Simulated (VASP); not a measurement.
Input of a VASP 6.6.1 run:

INCAR

```
SYSTEM = ZnO
PREC = Accurate ; ENCUT = 520
EDIFF = 1E-6 ; ISMEAR = 0
SIGMA = 0.1 ; LREAL = .FALSE.
LASPH = .TRUE. ; NELM = 120
ALGO = Normal ; ISIF = 2
LWAVE = .FALSE. ; LCHARG = .TRUE.
LDIPOL = .TRUE. ; IDIPOL = 3
DIPOL = 0.5 0.5 0.500 ; GGA = PE
LELF = .TRUE. ; LVHAR = .TRUE.
LVACPOTAV = .TRUE. ; NBANDS = 16
GGA_COMPAT = .FALSE. ; NELMDL = -8
```

File KPOINTS:

```
Automatic mesh
0
G
  9 9 1
  0 0 0
```

Contents of POSCAR:

```
ZnO
1.0
    3.2783407279      0.0000000000      0.0000000000
   -1.6391703640      2.8391263526      0.0000000000
    0.0000000000      0.0000000000     28.0000000000
Zn O
1 1
Direct
    0.3333333333      0.6666666667      0.4999999364
    0.6666666667      0.3333333333      0.5000000636
```

Potentials or basis: VASP PAW PBE potentials, release 64 (Zn, O).

Launch:

```bash
$ cat potpaw_PBE.64/Zn/POTCAR potpaw_PBE.64/O/POTCAR > POTCAR
$ mpirun -np 1 vasp_std > vasp.out
```

Q: Predict the band gap on the k mesh.

A: 1.66 eV.

The PBE single point behind this (2 atoms in its input) took 78 s of wall time on one MPI rank of Intel Xeon 8481C. The host was shared, so the time is rough.
